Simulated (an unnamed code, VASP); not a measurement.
**Two plane-wave programs on Co**

File INCAR:

```
PREC = Accurate ; ENCUT = 690
EDIFF = 1E-6 ; ISMEAR = 0
SIGMA = 0.1 ; LREAL = F
LASPH = T ; NELM = 200
ALGO = Normal ; ISIF = 2
LWAVE = F ; LCHARG = T
ISPIN = 2 ; MAGMOM = 3 3
LORBIT = 11 ; LMAXMIX = 4
GGA = PE ; LELF = T
LVHAR = T ; NBANDS = 28
GGA_COMPAT = F
```

KPOINTS

```
Automatic mesh
0
Gamma
  6 6 4
```

POSCAR

```
Co
1.0
    2.4526882437     -1.7259802144      0.0000000000
    2.4526882437      1.7259802144      0.0000000000
    0.0000000000      0.0000000000      4.9101939246
Co
2
Direct
    0.7498240020      0.2501759980      0.2500000000
    0.2501759980      0.7498240020      0.7500000000
```

Input for the unnamed code:

```yaml
crystal:
  lattice:
    - [2.4526882437, -1.7259802144, 0.0]
    - [2.4526882437, 1.7259802144, 0.0]
    - [0.0, 0.0, 4.9101939246]
  atoms:
    - { symbol: Co, position: [0.749824002, 0.250175998, 0.25], spin: 3.0 }
    - { symbol: Co, position: [0.250175998, 0.749824002, 0.75], spin: 3.0 }
basis:
  ecutwfc: 420
kpoints:
  mp_grid: { grid: [6, 6, 4] }
hamiltonian:
  xc: pbe
scf:
  occupations: { method: gaussian, width: 0.1 }
  lower_state_search: "off"
output:
  forces: true
  stress: true
  eigenvalues: true
  populations: true
magnetization:
  spin_polarized: true
```

Alike in both runs: task single point; functional PBE; k mesh 6 × 6 × 4; occupations gaussian, width 0.1 eV; collinear spin.

|  | VASP | unnamed code |
| --- | --- | --- |
| version | VASP 6.6.1 | unnamed code |
| potentials or method | VASP PAW PBE potentials, release 64 (Co_sv) | scalar-relativistic, plane waves, PAW |
| plane-wave cutoff (eV) | 690 | 420 |
| valence electrons in the cell | 34 | 34 |

```csv
,VASP,unnamed code,unnamed code less VASP
gap on the k mesh at the Fermi level (eV),none,none,-
net moment per atom (μB),2.00,2.01,+0.004
size of the moment on the site where the two differ most (μB),2.07,2.11,+0.042
```

Site moments also hang on the region over which each program counts them. A gap of «none» marks a metal or a gap that the smearing closes.

The k mesh is coarse, so the values compare programs but aren't converged.
